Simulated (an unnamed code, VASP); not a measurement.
# TaC in VASP and in the unnamed code

```
Ta C
1.0
     0.00000    2.19296    2.19296
     2.19296    0.00000    2.19296
     2.19296    2.19296    0.00000
Ta C
1 1
Cartesian
  0.0000 0.0000 0.0000
  2.1930 2.1930 2.1930
```

Alike in both runs: task single point; functional revPBE; k mesh 10 × 10 × 10; occupations fermi-dirac, width 0.05 eV; no spin polarisation.

|  | VASP | unnamed code |
| --- | --- | --- |
| version | VASP 6.6.1 | unnamed code |
| potentials or method | VASP PAW PBE potentials, release 64 (Ta_pv, C) | unnamed-code PAW |
| plane-wave cutoff (eV) | 600 | 420 |
| valence electrons in the cell | 15 | 17 |

The unnamed code gave:

| Property | Result |
| --- | --- |
| gap on the k mesh at the Fermi level (eV) | none |
| pressure (GPa) | 25.6 |

Which values does VASP return?

gap on the k mesh at the Fermi level (eV): none; pressure (GPa): 26.3.

VASP's potentials were made for PBE, not for revPBE. A gap of «none» marks a metal or a gap that the smearing closes. With one functional, cell and mesh, what is left measures potentials, basis and numerics. VASP's potentials hold 15 valence electrons a cell and the unnamed code's 17, so a difference there can come from the potentials and not from the codes.

Spin-orbit coupling is off throughout.

Time and hardware:

- unnamed code: 0.6 s of wall time on 2 threads of an Arm Neoverse V2, started by `dft run input.yaml --threads 2 --pin off --max-ram 5120MiB --backend cpu --events-out ev --progress --plain --runs-dir out`.

Each run was timed once on a host shared with other jobs, which can slow it. A run may also have computed things that aren't shown. The unnamed code was a development build. These times show the scale of the cost.
